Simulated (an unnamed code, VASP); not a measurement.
**CuCl: VASP beside the unnamed code**

Contents of POSCAR:

```
CuCl
1.0
    0.0000000000      2.7170623930      2.6787561796
    2.7170623930      0.0000000000      2.6787561796
    2.7170623930      2.7170623930      0.0000000000
Cu Cl
1 1
Direct
    0.0000000000      0.0000000000      0.0000000000
    0.2500000000      0.2500000000      0.2500000000
```

INCAR.step1

```
SYSTEM = CuCl
ALGO = Normal
EDIFF = 1E-5
ENCUT = 520
GGA = PE
GGA_COMPAT = .False.
ISIF = 2
ISMEAR = 0
LASPH = .True.
LCHARG = .False.
LREAL = .False.
LWAVE = .True.
NBANDS = 16
NELM = 120
PREC = Accurate
SIGMA = 0.01
```

The input INCAR.step2:

```
SYSTEM = CuCl
ALGO = Normal
EDIFF = 1E-6
ENCUT = 520
GGA = PE
GGA_COMPAT = .False.
HFSCREEN = 0.2079
ISIF = 2
ISMEAR = 0
ISTART = 1
LASPH = .True.
LCHARG = .False.
LHFCALC = .True.
LREAL = .False.
LWAVE = .False.
NBANDS = 16
NELM = 120
PREC = Accurate
PRECFOCK = Normal
SIGMA = 0.01
```

File KPOINTS:

```
k-points
0
Gamma
  6 6 6
  0 0 0
```

Input for the unnamed code:

```yaml
crystal:
  lattice:
    - [0.0, 2.717062393, 2.6787561796]
    - [2.717062393, 0.0, 2.6787561796]
    - [2.717062393, 2.717062393, 0.0]
  atoms:
    - { symbol: Cu, position: [0.0, 0.0, 0.0] }
    - { symbol: Cl, position: [0.25, 0.25, 0.25] }
kpoints:
  mp_grid: { grid: [6, 6, 6] }
  band_path:
    path:
      - [0.0, 0.0, 0.0]
      - [-0.5, -0.5, 0.0]
      - [-0.375, -0.375, 0.25]
      - [-0.375, 0.0, 0.375]
      - [0.0, 0.0, 0.5]
      - [-0.5, -0.25, 0.25]
    npoints: 1
hamiltonian:
  xc: hse06
scf:
  occupations: { method: fixed }
  n_extra_bands: 4
output:
  forces: true
  stress: true
  eigenvalues: true
```

Change from the starting cell: biaxial_xy strain +1.4%.

Alike in both runs: task single point; functional HSE06; k mesh 6 × 6 × 6; no spin polarisation.

|  | VASP | unnamed code |
| --- | --- | --- |
| version | VASP 6.6.1 | unnamed code |
| potentials or method | VASP PAW PBE potentials, release 64 (Cu, Cl) | plane waves, PAW |
| plane-wave cutoff (eV) | 520 | 420 |
| occupations | gaussian, width 0.01 eV | fixed |
| valence electrons in the cell | 18 | 26 |

```csv
,VASP,unnamed code,unnamed code less VASP
gap on the k mesh at the Fermi level (eV),2.32,2.36,+0.040
pressure (GPa),0.7,1.1,+0.35
"traceless stress, the component that is largest in VASP (GPa)",0.11,0.10,0.000
```

VASP's potentials hold 18 valence electrons a cell and the unnamed code's 26, so a difference there can come from the potentials and not from the codes. The unnamed code's warnings: stress exchange threshold loose, stress scf threshold loose.
